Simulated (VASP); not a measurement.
# AlGaAsN (P3m1) in VASP: relaxation of cell and atoms with PBEsol

Aim: the relaxation of cell and atoms of AlGaAsN with PBEsol.

Program: VASP 6.6.1. These are calculated values, not measurements. Logs are shortened: lines on timing, memory, paths and dates and some standing lists are left out, and cuts for length are marked.

### Step 1. The cell of the first run

It takes space group P3m1 (No. 156, trigonal). The conventional cell has a = 3.562 Å, b = 3.562 Å, c = 5.985 Å, α = 90.00°, β = 90.00°, γ = 120.00°. Within 2.5 Å of Al (site symmetry 3m) lie 1 N at 1.88 Å and 3 As at 2.35 Å. Within 2.8 Å of Ga (site symmetry 3m) lie 3 N at 2.12 Å and 1 As at 2.44 Å. Within 3.1 Å of As (site symmetry 3m) lie 3 Al at 2.35 Å and 1 Ga at 2.44 Å. N (site symmetry 3m) has 1 Al at 1.88 Å and 3 Ga at 2.12 Å within 2.5 Å.

### Step 2. Relaxation of cell and atoms, PBEsol

INCAR reads:

```
SYSTEM = AlGaAsN
PREC = Accurate
ENCUT = 600
EDIFF = 1E-7
ISMEAR = -1
SIGMA = 0.15
LREAL = .FALSE.
LASPH = .TRUE.
NELM = 120
ALGO = Normal
ISIF = 3
LWAVE = .FALSE.
LCHARG = .FALSE.
GGA = PS
IBRION = 2
NSW = 80
EDIFFG = -0.001
GGA_COMPAT = .FALSE.
NELMIN = 4
```

KPOINTS reads:

```
Automatic mesh
0
G
  12 12 8
  0 0 0
```

POSCAR reads:

```
AlGaAsN
1.0
    3.5620520734      0.0000000000      0.0000000000
   -1.7810260367      3.0848275852      0.0000000000
    0.0000000000      0.0000000000      5.9850648121
Al Ga As N
1 1 1 1
Direct
    0.0000000000      0.0000000000      0.9408066808
    0.6666666667      0.3333333333      0.5383222211
    0.6666666667      0.3333333333      0.1307545051
    0.0000000000      0.0000000000      0.6265166031
```

Potentials or basis: VASP PAW PBE potentials, release 64 (Al, Ga_d, As, N).

Started as:

```sh
> cat potpaw_PBE.64/Al/POTCAR potpaw_PBE.64/Ga_d/POTCAR potpaw_PBE.64/As/POTCAR potpaw_PBE.64/N/POTCAR > POTCAR
> mpirun -np 1 vasp_std > vasp.out
```

OUTCAR:

```text
SYSTEM = AlGaAsN
   PREC = Accurate
   ENCUT = 600
   EDIFF = 1E-7
   ISMEAR = -1
   LREAL = .FALSE.
   LASPH = .TRUE.
   NELM = 120
   ISIF = 3
   GGA = PS
   IBRION = 2
   NSW = 80
   EDIFFG = -0.001
   NELMIN = 4

 ion  position               nearest neighbor table
   1  0.000  0.000  0.941-   4 1.88   3 2.35   3 2.35   3 2.35
   2  0.667  0.333  0.538-   4 2.12   4 2.12   4 2.12   3 2.44
   3  0.667  0.333  0.131-   1 2.35   1 2.35   1 2.35   2 2.44
   4  0.000  0.000  0.627-   1 1.88   2 2.12   2 2.12   2 2.12

  LATTYP: Found a hexagonal cell.
 ALAT       =     3.5620520734
 C/A-ratio  =     1.6802294545

  Lattice vectors:

 A1 = (   3.5620520734,   0.0000000000,   0.0000000000)
 A2 = (  -1.7810260367,   3.0848275852,   0.0000000000)
 A3 = (   0.0000000000,   0.0000000000,   5.9850648121)

Analysis of symmetry for initial positions (statically):
=====================================================================
 Subroutine PRICEL returns:
 Original cell was already a primitive cell.

 Routine SETGRP: Setting up the symmetry group for a
 hexagonal supercell.

 Subroutine GETGRP returns: Found  6 space group operations
 (whereof  6 operations were pure point group operations)
 out of a pool of 24 trial point group operations.

The static configuration has the point symmetry C_3v.

Analysis of symmetry for dynamics (positions and initial velocities):
=====================================================================
 Subroutine PRICEL returns:
 Original cell was already a primitive cell.

 Routine SETGRP: Setting up the symmetry group for a
 hexagonal supercell.

 Subroutine GETGRP returns: Found  6 space group operations
 (whereof  6 operations were pure point group operations)
 out of a pool of 24 trial point group operations.

The dynamic configuration has the point symmetry C_3v.

 Subroutine INISYM returns: Found  6 space group operations
 (whereof  6 operations are pure point group operations),
 and found     1 'primitive' translations

----------------------------------------------------------------------------------------

                                     Primitive cell

  volume of cell :      65.7658

  direct lattice vectors                    reciprocal lattice vectors
     3.562052073  0.000000000  0.000000000     0.280737053  0.162083613  0.000000000
    -1.781026037  3.084827585  0.000000000     0.000000000  0.324167226  0.000000000
     0.000000000  0.000000000  5.985064812     0.000000000  0.000000000  0.167082568

  length of vectors
     3.562052073  3.562052073  5.985064812     0.324167226  0.324167226  0.167082568

  position of ions in fractional coordinates (direct lattice)
     0.000000000  0.000000000  0.940806681
     0.666666667  0.333333333  0.538322221
     0.666666667  0.333333333  0.130754505
     0.000000000  0.000000000  0.626516603

  ion indices of the primitive-cell ions
   primitive index   ion index
                 1           1
                 2           2
                 3           3
                 4           4

----------------------------------------------------------------------------------------

 KPOINTS: Automatic mesh

Automatic generation of k-mesh.
 Grid dimensions read from file:
 generate k-points for:   12   12    8

 Generating k-lattice:

  Cartesian coordinates                     Fractional coordinates (reciprocal lattice)
     0.023394754  0.013506968  0.000000000     0.083333333  0.000000000  0.000000000
     0.000000000  0.027013935  0.000000000     0.000000000  0.083333333  0.000000000
     0.000000000  0.000000000  0.020885321     0.000000000  0.000000000  0.125000000

  Length of vectors
     0.027013935  0.027013935  0.020885321

  Shift w.r.t. Gamma in fractional coordinates (k-lattice)
     0.000000000  0.000000000  0.000000000

 Subroutine IBZKPT returns following result:
 ===========================================

 Found    131 irreducible k-points:

 Following reciprocal coordinates:
            Coordinates               Weight
  0.000000  0.000000  0.000000      1.000000
  0.083333  0.000000  0.000000      6.000000
  0.166667  0.000000  0.000000      6.000000
  0.250000  0.000000  0.000000      6.000000
  0.333333  0.000000  0.000000      6.000000
  0.416667  0.000000  0.000000      6.000000
[... 16 lines left out ...]
  0.166667  0.000000  0.125000      6.000000
  0.000000  0.166667  0.125000      6.000000
 [... further k-points ...]
   k-points           NKPTS =    131   k-points in BZ     NKDIM =    131   number of bands    NBANDS=     17
   number of dos      NEDOS =    301   number of ions     NIONS =      4
   total plane-waves  NPLWV =  37632
   dimension x,y,z NGX =    28 NGY =   28 NGZ =   48
   dimension x,y,z NGXF=    56 NGYF=   56 NGZF=   96
   ions per type =               1   1   1   1
   NGX,Y,Z   is equivalent  to a cutoff of  13.07, 13.07, 13.33 a.u.
   NGXF,Y,Z  is equivalent  to a cutoff of  26.14, 26.14, 26.67 a.u.
 SYSTEM =  AlGaAsN
   PREC   = accura    normal or accurate (medium, high low for compatibility)
   ISTART =      0    job   : 0-new  1-cont  2-samecut
   ICHARG =      2    charge: 1-file 2-atom 10-const
   ISPIN  =      1    spin polarized calculation?
   LNONCOLLINEAR =      F non collinear calculations
   LSORBIT =      F    spin-orbit coupling
   LASPH  =      T    aspherical Exc in radial PAW
   ENCUT  =  600.0 eV  44.10 Ry    6.64 a.u.   7.11  7.11 11.95*2*pi/ulx,y,z
   NELM   =    120;   NELMIN=  4; NELMDL= -5     # of ELM steps
   EDIFF  = 0.1E-06   stopping-criterion for ELM
   LREAL  =      F    real-space projection
   EDIFFG = -.1E-02   stopping-criterion for IOM
   NSW    =     80    number of steps for IOM
   IBRION =      2    ionic relax: 0-MD 1-quasi-New 2-CG
   NFREE  =      1    steps in history (QN), initial steepest desc. (CG)
   ISIF   =      3    stress and relaxation
   ISYM   =      2    0-nonsym 1-usesym 2-fastsym
   POTIM  = 0.5000    time-step for ionic-motion
   TEBEG  =    0.0;   TEEND  =   0.0 temperature during run
   PSTRESS=    0.0 pullay stress
   NELECT =      26.0000    total number of electrons
   NUPDOWN=      -1.0000    fix difference up-down
   EMIN   =  10.00;   EMAX   =-10.00  energy-range for DOS
   EFERMI =   0.00;   METHOD = LEGACY
   ISMEAR =    -1;   SIGMA  =   0.15  broadening in eV -4-tet -1-fermi 0-gaus
   EFERMI_NEDOS =   21; number of points for ismear=-14 and -15
   IALGO  =     38    algorithm
   IMIX   =      4    mixing-type and parameters
     AMIX     =   0.40;   BMIX     =  1.00
     AMIX_MAG =   1.60;   BMIX_MAG =  1.00
  volume/ion in A,a.u.               =      16.44       110.95
  Fermi-wavevector in a.u.,A,eV,Ry     =   1.201524  2.270552 19.642200  1.443661
  Thomas-Fermi vector in A             =   2.337331
   LORBIT       =      0    0 simple, 1 ext, 2 COOP (PROOUT), +10 PAW based schemes
   GGA     = PS    functional components
   LHFCALC =     F    Hartree Fock is set to
   AEXX    =    0.0000 exact exchange contribution
   IVDW    =     0    specifies the selected vdW correction
   LEPSILON=     F    determine dielectric tensor
   LRPA    =     F    only Hartree local field effects (RPA)
 conjugate gradient relaxation of ions
 non-spin polarized calculation
  energy-cutoff  :      600.00
  volume of cell :       65.77
 maximum number of plane-waves:      2217
   NGX = 15   NGY = 15   NGZ = 23

--------------------------------------- Ionic step        1  -------------------------------------------

 number of electron      26.0000006 magnetization

 Free energy of the ion-electron system (eV)
  ---------------------------------------------------
  ext. energy  EPLUGINS =         0.00000000
  ---------------------------------------------------
  free energy    TOTEN  =       -22.14727699 eV

  energy without entropy =      -22.10505085  energy(sigma->0) =      -22.12616392

------------------------ aborting loop because EDIFF is reached ----------------------------------------

  FORCE on cell =-STRESS in cart. coord.  units (eV):
  Direction    XX          YY          ZZ          XY          YZ          ZX
  --------------------------------------------------------------------------------------
  -------------------------------------------------------------------------------------
  Total        0.1187083      0.1187083      0.1452468      0.0000000      0.0000000      0.0000000
  in kB        2.8919557      2.8919557      3.5384831      0.0000000      0.0000000      0.0000000
  external PRESSURE =       3.1074649 kB  Pullay stress =       0.0000000 kB
[... 95 lines left out ...]
  FREE ENERGIE OF THE ION-ELECTRON SYSTEM (eV)
  ---------------------------------------------------
  free  energy   TOTEN  =       -22.1476467174 eV

  energy  without entropy=      -22.1046604935  energy(sigma->0) =      -22.12615361

[... ionic steps 4 to 11 ...]

--------------------------------------- Ionic step       12  -------------------------------------------

 number of electron      26.0000005 magnetization

------------------------ aborting loop because EDIFF is reached ----------------------------------------

  FORCE on cell =-STRESS in cart. coord.  units (eV):
  Direction    XX          YY          ZZ          XY          YZ          ZX
  --------------------------------------------------------------------------------------
  -------------------------------------------------------------------------------------
  Total        0.0051983      0.0051983      0.0089663      0.0000000      0.0000000      0.0000000
  in kB        0.1263269      0.1263269      0.2178974      0.0000000      0.0000000      0.0000000
  external PRESSURE =       0.1568504 kB  Pullay stress =       0.0000000 kB
[... 61 lines left out ...]
  energy  without entropy=      -22.1042822273  energy(sigma->0) =      -22.12599381

--------------------------------------- Ionic step       14  -------------------------------------------

 number of electron      26.0000005 magnetization

 Free energy of the ion-electron system (eV)
  ---------------------------------------------------
  ext. energy  EPLUGINS =         0.00000000
  ---------------------------------------------------
  free energy    TOTEN  =       -22.14770542 eV

  energy without entropy =      -22.10428369  energy(sigma->0) =      -22.12599455

 E-fermi :   5.7007     XC(G=0): -10.3243

 val. band max:        5.6318010125   @ k =   0.1667   0.0000   0.1250
 cond. band min:       5.7256216570   @ k =   0.0000   0.0000   0.3750
 fundamental gap:      0.0938206445
 Fermi energy:         5.7007199437

 k-point     1 :       0.0000    0.0000    0.0000
  band No.  band energies     occupation
      1     -10.5550      2.00000
      2      -9.8956      2.00000
      3      -9.8956      2.00000
      4      -9.8181      2.00000
      5      -9.8181      2.00000
      6      -9.6818      2.00000
[... 9 lines left out ...]
     16      10.8676      0.00000
     17      10.8676      0.00000
[... 443 lines left out ...]
      1     -10.5234      2.00000
      2      -9.9299      2.00000
      3      -9.8808      2.00000
      4      -9.8269      2.00000
      5      -9.8131      2.00000
      6      -9.4242      2.00000
[... 9 lines left out ...]
     16      10.4345      0.00000
     17      11.1394      0.00000

 [... further k-points ...]

------------------------ aborting loop because EDIFF is reached ----------------------------------------

  FORCE on cell =-STRESS in cart. coord.  units (eV):
  Direction    XX          YY          ZZ          XY          YZ          ZX
  --------------------------------------------------------------------------------------
  -------------------------------------------------------------------------------------
  Total       -0.0001274     -0.0001274      0.0011619      0.0000000      0.0000000      0.0000000
  in kB       -0.0030948     -0.0030948      0.0282341      0.0000000      0.0000000      0.0000000
  external PRESSURE =       0.0073482 kB  Pullay stress =       0.0000000 kB
[... 19 lines left out ...]
  FREE ENERGIE OF THE ION-ELECTRON SYSTEM (eV)
  ---------------------------------------------------
  free  energy   TOTEN  =       -22.1477054153 eV

  energy  without entropy=      -22.1042836885  energy(sigma->0) =      -22.12599455

 reached required accuracy - stopping structural energy minimisation
```

It took 29 min on 1 thread of Oxide Virtual Turin-like, shared host; peak memory 0.34 GiB.

Results:

```
Free energy                           : -22.1477 eV
Relaxed volume                        : 16.48 Å³/atom
Relaxed cell                          : a = 3.563 Å, b = 3.563 Å, c = 5.996 Å, α = 90.00°, β = 90.00°, γ = 120.00°
Space group after relaxing (to 0.1 Å) : P3m1 (No. 156)
Energy gained by relaxing             : 0.1 meV/atom
Ionic steps                           : 14
Pressure after relaxing               : 0.0 GPa
Band gap on the k mesh                : zero (bands 13 and 14 overlap by 0.49 eV)
```

Step by step:
```
step  energy change (eV)  largest force (eV/Å)  pressure (GPa)  volume (Å³)
   1              0.0000                0.0791            0.31        65.77
   2             -0.0003                0.0214           -0.19        66.07
   3             -0.0004                0.0182           -0.05        65.98
   4             -0.0004                0.0059            0.00        65.95
   5             -0.0004                0.0059            0.00        65.94
   6             -0.0004                0.0107            0.03        65.92
   7             -0.0004                0.0066           -0.01        65.94
   8             -0.0004                0.0072            0.01        65.94
   9             -0.0004                0.0067            0.00        65.94
  10             -0.0004                0.0018            0.00        65.93
  11             -0.0004                0.0017           -0.01        65.93
  12             -0.0004                0.0016            0.02        65.93
  13             -0.0004                0.0013           -0.01        65.93
  14             -0.0004                0.0005            0.00        65.93
```

Final structure:
```cif
data_structure
_symmetry_space_group_name_H-M 'P 1'
_symmetry_Int_Tables_number 1
_cell_length_a 3.5633
_cell_length_b 3.5633
_cell_length_c 5.9960
_cell_angle_alpha 90.000
_cell_angle_beta 90.000
_cell_angle_gamma 120.000
_cell_volume 65.93
loop_
_atom_site_label
_atom_site_type_symbol
_atom_site_fract_x
_atom_site_fract_y
_atom_site_fract_z
_atom_site_occupancy
Al1 Al 0.00000 0.00000 0.94007 1
Ga1 Ga 0.66667 0.33333 0.53867 1
As1 As 0.66667 0.33333 0.13117 1
N1 N 0.00000 0.00000 0.62649 1
```

Levels at points of the mesh, in eV from the Fermi level:
```csv
k point,band 11,band 12,band 13,band 14,band 15,band 16
"(0.00, 0.00, 0.00)",-2.12,-1.76,0.34,0.34,4.32,5.17
"(0.50, 0.00, 0.00)",-4.15,-3.56,-1.17,0.94,2.44,3.11
"(0.00, 0.00, 0.50)",-3.03,0.28,0.29,0.29,2.80,4.85
"(0.50, 0.00, 0.50)",-3.76,-2.65,-1.43,0.75,1.76,2.93
```

Caveat: semilocal functionals underestimate gaps, and a narrow one can read as zero; the PAW data sets were made with another functional, which shifts forces and pressure a little.

The gap in the log of VASP goes by the Fermi energy; the results here count the filled bands.